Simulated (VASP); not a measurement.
# ZnH2I4 (P2/m) in VASP: single point with PBE

Aim: the single point of ZnH2I4 with PBE.

Program: VASP 6.6.1. These are calculated values, not measurements. Logs are shortened: lines on timing, memory, paths and dates and some standing lists are left out, and cuts for length are marked.

### 1 The cell of the first run

The structure is monoclinic, space group P2/m (No. 10). Conventional cell: a = 6.898 Å, b = 3.866 Å, c = 7.279 Å, α = 90.00°, β = 92.67°, γ = 90.00°. Zn (site symmetry 2/m) has 6 I at 2.75 to 2.90 Å and 2 H at 3.45 Å within 3.6 Å. H (site symmetry 2/m) has 6 I at 2.64 to 3.26 Å within 3.5 Å. H (site symmetry 2/m) has 6 I at 2.72 to 3.10 Å and 2 Zn at 3.45 Å within 3.6 Å. Within 3.6 Å of I (site symmetry m) lie 3 H at 2.72 to 3.26 Å and 2 Zn at 2.90 Å. Within 3.7 Å of I (site symmetry m) lie 3 H at 2.64 to 3.10 Å and 1 Zn at 2.75 Å and 1 I at 3.61 Å.

The cell was generated, and may not be a known phase.

### 2 Single point, PBE

Contents of INCAR:

```
  PREC = Accurate
  ENCUT = 500
  EDIFF = 1E-6
  ISMEAR = 0
  SIGMA = 0.15
  LREAL = False
  LASPH = True
  NELM = 120
  ALGO = Normal
  ISIF = 2
  LWAVE = False
  LCHARG = False
  GGA = PE
  NBANDS = 30
  GGA_COMPAT = False
```

Contents of KPOINTS:

```
Automatic mesh
0
Gamma
  2 3 2
```

Contents of POSCAR:

```
ZnH2I4
1.0
    6.8980921356      0.0000000000     -0.0565645720
    0.0000000000      3.8658980759      0.0000000000
   -0.2791877019      0.0000000000      7.2739934042
Zn H I
1 2 4
Direct
    0.5000000000      0.0000000000      0.0000000000
    0.5000000000      0.5000000000      0.5000000000
    0.0000000000      0.0000000000      0.0000000000
    0.7789588191      0.5000000000      0.1498608836
    0.2210411809      0.5000000000      0.8501391164
    0.3077403764      0.0000000000      0.3232855640
    0.6922596236      0.0000000000      0.6767144360
```

Potentials or basis: VASP PAW PBE potentials, release 64 (Zn, H, I).

Command:

```console
> cat potpaw_PBE.64/Zn/POTCAR potpaw_PBE.64/H/POTCAR potpaw_PBE.64/I/POTCAR > POTCAR
> mpirun -np 1 vasp_std > vasp.out
```

OUTCAR:

```text
PREC = Accurate
   ENCUT = 500
   EDIFF = 1E-6
   ISMEAR = 0
   LREAL = False
   LASPH = True
   NELM = 120
   ISIF = 2
   GGA = PE

 ion  position               nearest neighbor table
   1  0.500  0.000  0.000-   6 2.75   7 2.75   4 2.90   5 2.90   4 2.90   5 2.90
   2  0.500  0.500  0.500-
   3  0.000  0.000  0.000-
   4  0.779  0.500  0.150-   1 2.90   1 2.90
   5  0.221  0.500  0.850-   1 2.90   1 2.90
   6  0.308  0.000  0.323-   1 2.75
   7  0.692  0.000  0.677-   1 2.75

  LATTYP: Found a simple monoclinic cell.
 ALAT       =     6.8983240473
 B/A-ratio  =     0.5604112027
 C/A-ratio  =     1.0552344630
 COS(beta)  =    -0.0465458206

  Lattice vectors:

 A1 = (   6.8980921356,   0.0000000000,  -0.0565645720)
 A2 = (   0.0000000000,   3.8658980759,   0.0000000000)
 A3 = (  -0.2791877019,   0.0000000000,   7.2739934042)

Analysis of symmetry for initial positions (statically):
=====================================================================
 Subroutine PRICEL returns:
 Original cell was already a primitive cell.

 Routine SETGRP: Setting up the symmetry group for a
 simple monoclinic supercell.

 Subroutine GETGRP returns: Found  4 space group operations
 (whereof  4 operations were pure point group operations)
 out of a pool of  4 trial point group operations.

The static configuration has the point symmetry C_2h.

Analysis of symmetry for dynamics (positions and initial velocities):
=====================================================================
 Subroutine PRICEL returns:
 Original cell was already a primitive cell.

 Routine SETGRP: Setting up the symmetry group for a
 simple monoclinic supercell.

 Subroutine GETGRP returns: Found  4 space group operations
 (whereof  4 operations were pure point group operations)
 out of a pool of  4 trial point group operations.

The dynamic configuration has the point symmetry C_2h.

 Subroutine INISYM returns: Found  4 space group operations
 (whereof  4 operations are pure point group operations),
 and found     1 'primitive' translations

----------------------------------------------------------------------------------------

                                     Primitive cell

  volume of cell :     193.9169

  direct lattice vectors                    reciprocal lattice vectors
     6.898092136  0.000000000 -0.056564572     0.145013260  0.000000000  0.005565845
     0.000000000  3.865898076  0.000000000     0.000000000  0.258672107  0.000000000
    -0.279187702  0.000000000  7.273993404     0.001127663  0.000000000  0.137519348

  length of vectors
     6.898324047  3.865898076  7.279349272     0.145120034  0.258672107  0.137523971

  position of ions in fractional coordinates (direct lattice)
     0.500000000  0.000000000  1.000000000
     0.500000000  0.500000000  0.500000000
     0.000000000  0.000000000  0.000000000
     0.778958819  0.500000000  0.149860884
     0.221041181  0.500000000  0.850139116
     0.307740376  0.000000000  0.323285564
     0.692259624  0.000000000  0.676714436

  ion indices of the primitive-cell ions
   primitive index   ion index
                 1           1
                 2           2
                 3           3
                 4           4
                 5           5
                 6           6
                 7           7

----------------------------------------------------------------------------------------

 KPOINTS: Automatic mesh

Automatic generation of k-mesh.
 Grid dimensions read from file:
 generate k-points for:    2    3    2

 Generating k-lattice:

  Cartesian coordinates                     Fractional coordinates (reciprocal lattice)
     0.072506630  0.000000000  0.002782922     0.500000000  0.000000000  0.000000000
     0.000000000  0.086224036  0.000000000     0.000000000  0.333333333  0.000000000
     0.000563831  0.000000000  0.068759674    -0.000000000  0.000000000  0.500000000

  Length of vectors
     0.072560017  0.086224036  0.068761986

  Shift w.r.t. Gamma in fractional coordinates (k-lattice)
     0.000000000  0.000000000  0.000000000

 Subroutine IBZKPT returns following result:
 ===========================================

 Found      8 irreducible k-points:

 Following reciprocal coordinates:
            Coordinates               Weight
  0.000000  0.000000  0.000000      1.000000
  0.500000  0.000000  0.000000      1.000000
  0.000000  0.333333  0.000000      2.000000
  0.500000  0.333333  0.000000      2.000000
 -0.000000  0.000000  0.500000      1.000000
  0.500000  0.000000  0.500000      1.000000
 -0.000000  0.333333  0.500000      2.000000
  0.500000  0.333333  0.500000      2.000000
   k-points           NKPTS =      8   k-points in BZ     NKDIM =      8   number of bands    NBANDS=     30
   number of dos      NEDOS =    301   number of ions     NIONS =      7
   total plane-waves  NPLWV =  75600
   dimension x,y,z NGX =    50 NGY =   28 NGZ =   54
   dimension x,y,z NGXF=   100 NGYF=   56 NGZF=  108
   ions per type =               1   2   4
   NGX,Y,Z   is equivalent  to a cutoff of  12.05, 12.04, 12.33 a.u.
   NGXF,Y,Z  is equivalent  to a cutoff of  24.10, 24.08, 24.67 a.u.
 SYSTEM =  unknown system
   PREC   = accura    normal or accurate (medium, high low for compatibility)
   ISTART =      0    job   : 0-new  1-cont  2-samecut
   ICHARG =      2    charge: 1-file 2-atom 10-const
   ISPIN  =      1    spin polarized calculation?
   LNONCOLLINEAR =      F non collinear calculations
   LSORBIT =      F    spin-orbit coupling
   LASPH  =      T    aspherical Exc in radial PAW
   ENCUT  =  500.0 eV  36.75 Ry    6.06 a.u.  12.58  7.05 13.27*2*pi/ulx,y,z
   NELM   =    120;   NELMIN=  2; NELMDL= -5     # of ELM steps
   EDIFF  = 0.1E-05   stopping-criterion for ELM
   LREAL  =      F    real-space projection
   EDIFFG = 0.1E-04   stopping-criterion for IOM
   NSW    =      0    number of steps for IOM
   IBRION =     -1    ionic relax: 0-MD 1-quasi-New 2-CG
   NFREE  =      0    steps in history (QN), initial steepest desc. (CG)
   ISIF   =      2    stress and relaxation
   ISYM   =      2    0-nonsym 1-usesym 2-fastsym
   POTIM  = 0.5000    time-step for ionic-motion
   TEBEG  =    0.0;   TEEND  =   0.0 temperature during run
   PSTRESS=    0.0 pullay stress
   NELECT =      42.0000    total number of electrons
   NUPDOWN=      -1.0000    fix difference up-down
   EMIN   =  10.00;   EMAX   =-10.00  energy-range for DOS
   EFERMI =   0.00;   METHOD = LEGACY
   ISMEAR =     0;   SIGMA  =   0.15  broadening in eV -4-tet -1-fermi 0-gaus
   EFERMI_NEDOS =   21; number of points for ismear=-14 and -15
   IALGO  =     38    algorithm
   IMIX   =      4    mixing-type and parameters
     AMIX     =   0.40;   BMIX     =  1.00
     AMIX_MAG =   1.60;   BMIX_MAG =  1.00
  volume/ion in A,a.u.               =      27.70       186.95
  Fermi-wavevector in a.u.,A,eV,Ry     =   0.983149  1.857882 13.151149  0.966582
  Thomas-Fermi vector in A             =   2.114285
   LORBIT       =      0    0 simple, 1 ext, 2 COOP (PROOUT), +10 PAW based schemes
   GGA     = PE    functional components
   LHFCALC =     F    Hartree Fock is set to
   AEXX    =    0.0000 exact exchange contribution
   IVDW    =     0    specifies the selected vdW correction
   LEPSILON=     F    determine dielectric tensor
   LRPA    =     F    only Hartree local field effects (RPA)
 non-spin polarized calculation
 Gauss-broadening in eV      SIGMA  =   0.15
  energy-cutoff  :      500.00
  volume of cell :      193.92
 maximum number of plane-waves:      4942
   NGX = 25   NGY = 15   NGZ = 27

 number of electron      41.9999976 magnetization

 Free energy of the ion-electron system (eV)
  ---------------------------------------------------
  ext. energy  EPLUGINS =         0.00000000
  ---------------------------------------------------
  free energy    TOTEN  =       -10.70882408 eV

  energy without entropy =      -10.67079889  energy(sigma->0) =      -10.68981148

 E-fermi :   2.6282     XC(G=0):  -8.4517

 val. band max:        2.5112070629   @ k =   0.5000   0.0000   0.0000
 cond. band min:       2.6294268185   @ k =  -0.0000   0.0000   0.5000
 fundamental gap:      0.1182197556
 Fermi energy:         2.6282486434

 k-point     1 :       0.0000    0.0000    0.0000
  band No.  band energies     occupation
      1     -10.2600      2.00000
      2      -9.3968      2.00000
      3      -9.3553      2.00000
      4      -9.3255      2.00000
      5      -4.0418      2.00000
      6      -3.9989      2.00000
[... 22 lines left out ...]
     29       9.4989      0.00000
     30      10.2183      0.00000

 k-point     2 :       0.5000    0.0000    0.0000
  band No.  band energies     occupation
      1     -10.0637      2.00000
      2      -9.7064      2.00000
      3      -9.3165      2.00000
      4      -9.3096      2.00000
      5      -4.0221      2.00000
      6      -3.9999      2.00000
[... 22 lines left out ...]
     29       9.0768      0.00000
     30       9.4933      0.00000

 k-point     3 :       0.0000    0.3333    0.0000
  band No.  band energies     occupation
      1      -9.7412      2.00000
      2      -9.1849      2.00000
      3      -9.1291      2.00000
      4      -9.0816      2.00000
      5      -4.0123      2.00000
      6      -3.9586      2.00000
[... 22 lines left out ...]
     29       9.8456      0.00000
     30       9.9717      0.00000

 k-point     4 :       0.5000    0.3333    0.0000
  band No.  band energies     occupation
      1      -9.6167      2.00000
      2      -9.3388      2.00000
      3      -9.1006      2.00000
      4      -9.1004      2.00000
      5      -4.0069      2.00000
      6      -3.9833      2.00000
[... 22 lines left out ...]
     29       9.9628      0.00000
     30      10.0933      0.00000

 k-point     5 :      -0.0000    0.0000    0.5000
  band No.  band energies     occupation
      1     -10.0285      2.00000
      2      -9.8319      2.00000
      3      -9.3288      2.00000
      4      -9.1934      2.00000
      5      -4.0177      2.00000
      6      -3.9990      2.00000
[... 22 lines left out ...]
     29       9.7531      0.00000
     30       9.8753      0.00000

 k-point     6 :       0.5000    0.0000    0.5000
  band No.  band energies     occupation
      1      -9.8007      2.00000
      2      -9.7694      2.00000
      3      -9.6148      2.00000
      4      -9.2699      2.00000
      5      -4.0247      2.00000
      6      -3.9999      2.00000
[... 22 lines left out ...]
     29       9.2879      0.00000
     30       9.8452      0.00000

 k-point     7 :      -0.0000    0.3333    0.5000
  band No.  band energies     occupation
      1      -9.5364      2.00000
      2      -9.4874      2.00000
      3      -9.0751      2.00000
      4      -9.0587      2.00000
      5      -3.9961      2.00000
      6      -3.9600      2.00000
[... 22 lines left out ...]
     29       9.4776      0.00000
     30       9.8050      0.00000

 k-point     8 :       0.5000    0.3333    0.5000
  band No.  band energies     occupation
      1      -9.4711      2.00000
      2      -9.3445      2.00000
      3      -9.2935      2.00000
      4      -9.0673      2.00000
      5      -3.9934      2.00000
      6      -3.9845      2.00000
[... 22 lines left out ...]
     29       9.3217      0.00000
     30       9.4648      0.00000

------------------------ aborting loop because EDIFF is reached ----------------------------------------

  FORCE on cell =-STRESS in cart. coord.  units (eV):
  Direction    XX          YY          ZZ          XY          YZ          ZX
  --------------------------------------------------------------------------------------
  -------------------------------------------------------------------------------------
  Total       -0.2134015     -0.1009316     -0.1365505      0.0000000      0.0000000     -0.3932682
  in kB       -1.7631631     -0.8339154     -1.1282056      0.0000000      0.0000000     -3.2492551
  external PRESSURE =      -1.2417614 kB  Pullay stress =       0.0000000 kB

 VOLUME and BASIS-vectors are now :
 -----------------------------------------------------------------------------
  energy-cutoff  :      500.00
  volume of cell :      193.92
      direct lattice vectors                 reciprocal lattice vectors
     6.898092136  0.000000000 -0.056564572     0.145013260  0.000000000  0.005565845
     0.000000000  3.865898076  0.000000000     0.000000000  0.258672107  0.000000000
    -0.279187702  0.000000000  7.273993404     0.001127663  0.000000000  0.137519348

 POSITION                                       TOTAL-FORCE (eV/Angst)
 -----------------------------------------------------------------------------------
      3.44905      0.00000     -0.02828         0.000000      0.000000     -0.000000
      3.30945      1.93295      3.60871         0.000000      0.000000     -0.000000
      0.00000      0.00000      0.00000         0.000000      0.000000     -0.000000
      5.33149      1.93295      1.04603        -0.025914      0.000000     -0.047940
      1.28741      1.93295      6.17140         0.025914     -0.000000      0.047940
      2.03256      0.00000      2.33417        -0.049904      0.000000      0.009458
      4.58634      0.00000      4.88326         0.049904      0.000000     -0.009458
 -----------------------------------------------------------------------------------
    total drift:                               -0.000000      0.000000     -0.000000

  FREE ENERGIE OF THE ION-ELECTRON SYSTEM (eV)
  ---------------------------------------------------
  free  energy   TOTEN  =       -10.7088240754 eV

  energy  without entropy=      -10.6707988870  energy(sigma->0) =      -10.68981148
```

Wall time 54 s (1 thread of Intel Xeon (Emerald Rapids), shared host); peak memory 0.27 GiB.

What came out:

```yaml
Free_energy: -10.7088 eV
Pressure: -0.1 GPa
Largest_force: 0.054 eV/Å
Band_gap_on_the_k_mesh: 0.01 eV (least direct gap 0.34 eV)
```

Forces in eV/Å, atoms in the order of the input:
```
Zn   0.000  0.000  0.000
H    0.000  0.000  0.000
H    0.000  0.000  0.000
I   -0.026  0.000 -0.048
I    0.026  0.000  0.048
I   -0.050  0.000  0.009
I    0.050  0.000 -0.009
```

Stress tensor (GPa, compression positive):
```
-0.18  0.00 -0.32
 0.00 -0.08  0.00
-0.32  0.00 -0.11
```

Caveat: the k points lie up to 0.54 Å⁻¹ apart; the smearing spreads over this small gap; semilocal functionals underestimate gaps, and a narrow one can read as zero; spin-orbit coupling is left out, which moves the levels of the heavy elements. A k mesh can miss the band edges.

The gap in the log of VASP goes by the Fermi energy; the results here count the filled bands.